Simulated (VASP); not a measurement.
# SrRh3 (Fm-3m) in VASP: a series of runs

SrRh3 is run at these levels: PBE; tasks: single point, relaxation of cell and atoms.

All numbers are computed with VASP 6.6.1; they aren't measurements. Logs are shortened: lines on timing, memory, paths and dates and some standing lists are left out, and cuts for length are marked.

**1. The cell of the first run**

Symmetry: Fm-3m, No. 225, cubic system. Conventional cell: a = 6.587 Å, b = 6.587 Å, c = 6.587 Å, α = 90.00°, β = 90.00°, γ = 90.00°. Within 3.8 Å of Sr (site symmetry m-3m) lie 14 Rh at 2.85 to 3.29 Å. Within 3.8 Å of Rh (site symmetry m-3m) lie 8 Rh at 2.85 Å and 6 Sr at 3.29 Å. Within 3.8 Å of Rh (site symmetry -43m) lie 4 Sr at 2.85 Å and 10 Rh at 2.85 to 3.29 Å.

The cell was generated, and may not be a known phase.

**2. Single point, PBE**

INCAR reads:

```
SYSTEM = SrRh3
  ALGO = Normal
  EDIFF = 1E-7
  ENCUT = 520
  GGA = PE
  ISIF = 2
  ISMEAR = 0
  LASPH = .True.
  LCHARG = .False.
  LREAL = .False.
  LWAVE = .False.
  NBANDS = 36
  NELM = 100
  PREC = Accurate
  SIGMA = 0.1
```

KPOINTS reads:

```
k-points
0
Gamma
  12 12 12
  0 0 0
```

POSCAR reads:

```
SrRh3
1.0
    0.0000000000      3.2933762405      3.2933762405
    3.2933762405      0.0000000000      3.2933762405
    3.2933762405      3.2933762405      0.0000000000
Sr Rh
1 3
Direct
    0.5000000000      0.5000000000      0.5000000000
    0.0000000000      0.0000000000      0.0000000000
    0.2500000000      0.2500000000      0.2500000000
    0.7500000000      0.7500000000      0.7500000000
```

Potentials or basis: VASP PAW PBE potentials, release 64 (Sr_sv, Rh_pv).

Run with:

```console
cat potpaw_PBE.64/Sr_sv/POTCAR potpaw_PBE.64/Rh_pv/POTCAR > POTCAR
mpirun -np 1 vasp_std > vasp.out
```

OUTCAR:

```text
SYSTEM = SrRh3
   EDIFF = 1E-7
   ENCUT = 520
   GGA = PE
   ISIF = 2
   ISMEAR = 0
   LASPH = .True.
   LREAL = .False.
   NELM = 100
   PREC = Accurate

 ion  position               nearest neighbor table
   1  0.500  0.500  0.500-   3 2.85   3 2.85   3 2.85   3 2.85   4 2.85   4 2.85   4 2.85   4 2.85
                             2 3.29   2 3.29   2 3.29   2 3.29   2 3.29   2 3.29
   2  0.000  0.000  0.000-   4 2.85   4 2.85   4 2.85   3 2.85   4 2.85   3 2.85   3 2.85   3 2.85
                             1 3.29   1 3.29   1 3.29   1 3.29   1 3.29   1 3.29
   3  0.250  0.250  0.250-   2 2.85   2 2.85   2 2.85   1 2.85   2 2.85   1 2.85   1 2.85   1 2.85
                             4 3.29   4 3.29   4 3.29   4 3.29   4 3.29   4 3.29
   4  0.750  0.750  0.750-   1 2.85   1 2.85   1 2.85   1 2.85   2 2.85   2 2.85   2 2.85   2 2.85
                             3 3.29   3 3.29   3 3.29   3 3.29   3 3.29   3 3.29

  LATTYP: Found a face centered cubic cell.
 ALAT       =     6.5867524810

  Lattice vectors:

 A1 = (   0.0000000000,   3.2933762405,   3.2933762405)
 A2 = (   3.2933762405,   0.0000000000,   3.2933762405)
 A3 = (   3.2933762405,   3.2933762405,   0.0000000000)

Analysis of symmetry for initial positions (statically):
=====================================================================
 Subroutine PRICEL returns:
 Original cell was already a primitive cell.

 Routine SETGRP: Setting up the symmetry group for a
 face centered cubic supercell.

 Subroutine GETGRP returns: Found 48 space group operations
 (whereof 48 operations were pure point group operations)
 out of a pool of 48 trial point group operations.

The static configuration has the point symmetry O_h .

Analysis of symmetry for dynamics (positions and initial velocities):
=====================================================================
 Subroutine PRICEL returns:
 Original cell was already a primitive cell.

 Routine SETGRP: Setting up the symmetry group for a
 face centered cubic supercell.

 Subroutine GETGRP returns: Found 48 space group operations
 (whereof 48 operations were pure point group operations)
 out of a pool of 48 trial point group operations.

The dynamic configuration has the point symmetry O_h .

 Subroutine INISYM returns: Found 48 space group operations
 (whereof 48 operations are pure point group operations),
 and found     1 'primitive' translations

[... 97 lines left out ...]
   NELM   =    100;   NELMIN=  2; NELMDL= -5     # of ELM steps
   EDIFF  = 0.1E-06   stopping-criterion for ELM
   LREAL  =      F    real-space projection
   EDIFFG = 0.1E-05   stopping-criterion for IOM
   NSW    =      0    number of steps for IOM
   IBRION =     -1    ionic relax: 0-MD 1-quasi-New 2-CG
   NFREE  =      0    steps in history (QN), initial steepest desc. (CG)
   ISIF   =      2    stress and relaxation
   ISYM   =      2    0-nonsym 1-usesym 2-fastsym
   POTIM  = 0.5000    time-step for ionic-motion
   TEBEG  =    0.0;   TEEND  =   0.0 temperature during run
   PSTRESS=    0.0 pullay stress
   NELECT =      55.0000    total number of electrons
   NUPDOWN=      -1.0000    fix difference up-down
   EMIN   =  10.00;   EMAX   =-10.00  energy-range for DOS
   EFERMI =   0.00;   METHOD = LEGACY
   ISMEAR =     0;   SIGMA  =   0.10  broadening in eV -4-tet -1-fermi 0-gaus
   EFERMI_NEDOS =   21; number of points for ismear=-14 and -15
   IALGO  =     38    algorithm
   IMIX   =      4    mixing-type and parameters
     AMIX     =   0.40;   BMIX     =  1.00
     AMIX_MAG =   1.60;   BMIX_MAG =  1.00
  volume/ion in A,a.u.               =      17.86       120.53
  Fermi-wavevector in a.u.,A,eV,Ry     =   1.500414  2.835371 30.630001  2.251242
  Thomas-Fermi vector in A             =   2.611917
   LORBIT       =      0    0 simple, 1 ext, 2 COOP (PROOUT), +10 PAW based schemes
   GGA     = PE    functional components
   LHFCALC =     F    Hartree Fock is set to
   AEXX    =    0.0000 exact exchange contribution
   IVDW    =     0    specifies the selected vdW correction
   LEPSILON=     F    determine dielectric tensor
   LRPA    =     F    only Hartree local field effects (RPA)
 non-spin polarized calculation
 Gauss-broadening in eV      SIGMA  =   0.10
  energy-cutoff  :      520.00
  volume of cell :       71.44
 maximum number of plane-waves:      1948
   NGX = 17   NGY = 17   NGZ = 17

 number of electron      55.0000006 magnetization

 Free energy of the ion-electron system (eV)
  ---------------------------------------------------
  ext. energy  EPLUGINS =         0.00000000
  ---------------------------------------------------
  free energy    TOTEN  =       -21.82048700 eV

  energy without entropy =      -21.76199336  energy(sigma->0) =      -21.79124018

 E-fermi :   7.4001     XC(G=0): -12.1825

 val. band max:        7.3994059835   @ k =  -0.0833   0.0833   0.0000
 cond. band min:       7.4014552698   @ k =   0.4167   0.2500   0.0000
 fundamental gap:      0.0020492863
 Fermi energy:         7.4001313079

 k-point     1 :       0.0000    0.0000    0.0000
  band No.  band energies     occupation
      1     -38.3886      2.00000
      2     -38.3886      2.00000
      3     -38.3886      2.00000
      4     -38.1701      2.00000
      5     -38.1701      2.00000
      6     -38.1701      2.00000
[... 925 lines left out ...]
     35      13.8985      0.00000
     36      15.8582      0.00000

 [... further k-points ...]

------------------------ aborting loop because EDIFF is reached ----------------------------------------

  FORCE on cell =-STRESS in cart. coord.  units (eV):
  Direction    XX          YY          ZZ          XY          YZ          ZX
  --------------------------------------------------------------------------------------
  -------------------------------------------------------------------------------------
  Total        0.2332113      0.2332113      0.2332113      0.0000000      0.0000000      0.0000000
  in kB        5.2300546      5.2300546      5.2300546      0.0000000      0.0000000      0.0000000
  external PRESSURE =       5.2300546 kB  Pullay stress =       0.0000000 kB

 VOLUME and BASIS-vectors are now :
 -----------------------------------------------------------------------------
  energy-cutoff  :      520.00
  volume of cell :       71.44
      direct lattice vectors                 reciprocal lattice vectors
     0.000000000  3.293376241  3.293376241    -0.151819884  0.151819884  0.151819884
     3.293376241  0.000000000  3.293376241     0.151819884 -0.151819884  0.151819884
     3.293376241  3.293376241  0.000000000     0.151819884  0.151819884 -0.151819884

 POSITION                                       TOTAL-FORCE (eV/Angst)
 -----------------------------------------------------------------------------------
      3.29338      3.29338      3.29338         0.000000      0.000000     -0.000000
      0.00000      0.00000      0.00000         0.000000      0.000000     -0.000000
      1.64669      1.64669      1.64669        -0.000000     -0.000000     -0.000000
      4.94006      4.94006      4.94006         0.000000      0.000000      0.000000
 -----------------------------------------------------------------------------------
    total drift:                                0.000000      0.000000      0.000000

  FREE ENERGIE OF THE ION-ELECTRON SYSTEM (eV)
  ---------------------------------------------------
  free  energy   TOTEN  =       -21.8204869980 eV

  energy  without entropy=      -21.7619933608  energy(sigma->0) =      -21.79124018
```

stdout:

```text
POSCAR found type information on POSCAR SrRh
 POSCAR found :  2 types and       4 ions
 scaLAPACK will be used
 LDA part: xc-table for (Slater+PW92), standard interpolation
 POSCAR, INCAR and KPOINTS ok, starting setup
 FFT: planning ... GRIDC
 FFT: planning ... GRID_SOFT
 FFT: planning ... GRID
 WAVECAR not read
 entering main loop
```

It took 76 s on 1 thread of Intel Xeon 6975P-C (Granite Rapids), shared host; peak memory 0.31 GiB.

Results:

| Item | Value |
| --- | --- |
| Free energy | -21.8205 eV |
| Pressure | 0.5 GPa |
| Band gap on the k mesh | zero (an odd number of electrons rules out a gap without spin polarisation) |

**3. Relaxation of cell and atoms, PBE**

This run uses another cell than the first one, of 17.91 Å³/atom.

INCAR reads:

```
SYSTEM = SrRh3
PREC = Accurate
ENCUT = 600
EDIFF = 1E-6
ISMEAR = 0
SIGMA = 0.1
LREAL = .False.
LASPH = .True.
NELM = 100
ALGO = Normal
ISIF = 3
LWAVE = .False.
LCHARG = .False.
GGA = PE
IBRION = 2
NSW = 100
EDIFFG = -0.01
```

KPOINTS reads:

```
regular mesh
0
Gamma
  12 12 12
  0 0 0
```

POSCAR reads:

```
SrRh3
1.0
    0.0000000000      3.2961159553      3.2961159553
    3.2961159553      0.0000000000      3.2961159553
    3.2961159553      3.2961159553      0.0000000000
Sr Rh
1 3
Direct
    0.5000000000      0.5000000000      0.5000000000
    0.0000000000      0.0000000000      0.0000000000
    0.2500000000      0.2500000000      0.2500000000
    0.7500000000      0.7500000000      0.7500000000
```

Potentials or basis: VASP PAW PBE potentials, release 64 (Sr_sv, Rh_pv).

Run with:

```console
cat potpaw_PBE.64/Sr_sv/POTCAR potpaw_PBE.64/Rh_pv/POTCAR > POTCAR
mpirun -np 1 vasp_std > vasp.out
```

OUTCAR:

```text
SYSTEM = SrRh3
   PREC = Accurate
   ENCUT = 600
   EDIFF = 1E-6
   ISMEAR = 0
   LREAL = .False.
   LASPH = .True.
   NELM = 100
   ISIF = 3
   GGA = PE
   IBRION = 2
   NSW = 100
   EDIFFG = -0.01

 ion  position               nearest neighbor table
   1  0.500  0.500  0.500-   3 2.85   4 2.85   3 2.85   3 2.85   3 2.85   4 2.85   4 2.85   4 2.85
                             2 3.30   2 3.30   2 3.30   2 3.30   2 3.30   2 3.30
   2  0.000  0.000  0.000-   3 2.85   4 2.85   4 2.85   4 2.85   4 2.85   3 2.85   3 2.85   3 2.85
                             1 3.30   1 3.30   1 3.30   1 3.30   1 3.30   1 3.30
   3  0.250  0.250  0.250-   1 2.85   2 2.85   2 2.85   2 2.85   2 2.85   1 2.85   1 2.85   1 2.85
                             4 3.30   4 3.30   4 3.30   4 3.30   4 3.30   4 3.30
   4  0.750  0.750  0.750-   1 2.85   2 2.85   1 2.85   1 2.85   1 2.85   2 2.85   2 2.85   2 2.85
                             3 3.30   3 3.30   3 3.30   3 3.30   3 3.30   3 3.30

  LATTYP: Found a face centered cubic cell.
 ALAT       =     6.5922319106

  Lattice vectors:
[... 270 lines left out ...]

 E-fermi :   7.3527     XC(G=0): -12.1604

 val. band max:        7.3524136217   @ k =  -0.0833   0.0833   0.0000
 cond. band min:       7.3536276045   @ k =   0.4167   0.2500   0.0000
 fundamental gap:      0.0012139828
 Fermi energy:         7.3527450601

 k-point     1 :       0.0000    0.0000    0.0000
  band No.  band energies     occupation
      1     -38.4292      2.00000
      2     -38.4292      2.00000
      3     -38.4292      2.00000
      4     -38.2103      2.00000
      5     -38.2103      2.00000
      6     -38.2103      2.00000
[... 853 lines left out ...]
     32      10.8964      0.00000
     33      13.1163      0.00000

 [... further k-points ...]

------------------------ aborting loop because EDIFF is reached ----------------------------------------

  FORCE on cell =-STRESS in cart. coord.  units (eV):
  Direction    XX          YY          ZZ          XY          YZ          ZX
  --------------------------------------------------------------------------------------
  -------------------------------------------------------------------------------------
  Total        0.0011490      0.0011490      0.0011490     -0.0000000     -0.0000000     -0.0000000
  in kB        0.0256690      0.0256690      0.0256690     -0.0000000     -0.0000000     -0.0000000
  external PRESSURE =       0.0256690 kB  Pullay stress =       0.0000000 kB
[... 19 lines left out ...]
  FREE ENERGIE OF THE ION-ELECTRON SYSTEM (eV)
  ---------------------------------------------------
  free  energy   TOTEN  =       -21.8207362058 eV

  energy  without entropy=      -21.7618199335  energy(sigma->0) =      -21.79127807

 reached required accuracy - stopping structural energy minimisation
```

Wall time 3.4 min (1 thread of Intel Xeon 6975P-C (Granite Rapids), shared host); peak memory 0.36 GiB.

Results:

| Quantity | Value |
| --- | --- |
| Free energy | -21.8207 eV |
| Relaxed volume | 17.93 Å³/atom |
| Relaxed cell | a = 4.664 Å, b = 4.664 Å, c = 4.664 Å, α = 60.00°, β = 60.00°, γ = 60.00° |
| Space group after relaxing (to 0.1 Å) | Fm-3m (No. 225) |
| Energy gained by relaxing | 0.0 meV/atom |
| Ionic steps | 3 |
| Pressure after relaxing | 0.0 GPa |
| Band gap on the k mesh | zero (an odd number of electrons rules out a gap without spin polarisation) |

Final structure:
```
CELL_PARAMETERS angstrom
0.00000 3.29764 3.29764
3.29764 0.00000 3.29764
3.29764 3.29764 0.00000
ATOMIC_POSITIONS crystal
Sr 0.50000 0.50000 0.50000
Rh 0.00000 0.00000 0.00000
Rh 0.25000 0.25000 0.25000
Rh 0.75000 0.75000 0.75000
```

(Part 1 of 2 ends here.)
